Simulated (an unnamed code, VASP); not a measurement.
# W in VASP and in the unnamed code

```
CELL_PARAMETERS angstrom
-1.59178 1.60173 1.60173
1.59178 -1.58183 1.58183
1.59178 1.58183 -1.58183
ATOMIC_POSITIONS crystal
W 0.00000 0.00000 0.00000
```

Change from the starting cell: strain +0.0125 x Voigt [0, 0, 0, 1, 0, 0], atoms carried along.

Alike in both runs: task single point; functional PBE; k mesh 26 × 26 × 26; occupations gaussian, width 0.15 eV; no spin polarisation.

```csv
,VASP,unnamed code
version,VASP 6.6.1,unnamed code
potentials or method,"VASP PAW PBE potentials, release 64 (W_sv)","scalar-relativistic, plane waves, PAW"
plane-wave cutoff (eV),500,420
valence electrons in the cell,14,14
```

```tsv
	VASP	unnamed code	unnamed code less VASP
gap on the k mesh at the Fermi level (eV)	none	none	-
pressure (GPa)	0.5	0.1	-0.49
traceless stress, the component that is largest in VASP (GPa)	-1.81	-1.79	+0.024
```

A gap of «none» marks a metal or a gap that the smearing closes. With one functional, cell and mesh, what is left measures potentials, basis and numerics.

Spin-orbit coupling is off throughout.

Time and hardware:

- unnamed code: 26 s of wall time on 1 thread of an Arm Neoverse V2, started by `dft run input.yaml --threads 1 --pin off --max-ram 2560MiB --backend cpu --events-out ev --progress --plain --runs-dir out`.

Each run was timed once on a shared host, so it is rough. A time includes anything else that the run computed. The unnamed code was a development build. These times show the scale of the cost.
